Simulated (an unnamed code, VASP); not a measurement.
## Two plane-wave programs on WS2

```
CELL_PARAMETERS angstrom
3.49968 0.00000 0.00000
-1.74984 2.72432 0.00000
0.00000 0.00000 16.95342
ATOMIC_POSITIONS crystal
W 0.33333 0.66667 0.00000
S 0.66667 0.33333 0.90758
S 0.66667 0.33333 0.09242
```

Change from the starting cell: strain +0.1125 x Voigt [1, 0, 0, 0, 0, 0], atoms carried along.

Alike in both runs: task single point; functional PBEsol; k mesh 12 × 12 × 2; occupations gaussian, width 0.05 eV; no spin polarisation.

|  | VASP | unnamed code |
| --- | --- | --- |
| version | VASP 6.6.1 | unnamed code |
| potentials or method | VASP PAW PBE potentials, release 64 (W_sv, S) | scalar-relativistic, plane waves, PAW |
| plane-wave cutoff (eV) | 500 | 420 |
| valence electrons in the cell | 26 | 26 |

```csv
,VASP,unnamed code,unnamed code less VASP
gap on the k mesh at the Fermi level (eV),1.19,1.18,-0.009
least direct gap on the mesh (eV),1.41,1.41,-0.002
rms of the force components (eV/Å),0.533,0.539,+0.0067
```

VASP's potentials were made for PBE, not for PBEsol. Atom by atom the forces differ by 0.008 eV/Å (rms over components). With one functional, cell and mesh, what is left measures potentials, basis and numerics.

Spin-orbit coupling is off throughout.

How long it took:

- unnamed code: 14 s of wall time on 1 thread of an Arm Neoverse V2, started by `dft run input.yaml --threads 1 --pin off --max-ram 2560MiB --backend cpu --events-out ev --progress --plain --runs-dir out`.

Each time is that of a single run on a shared host, so it is rough. A run may also have computed things that aren't shown. The unnamed code was a development build.
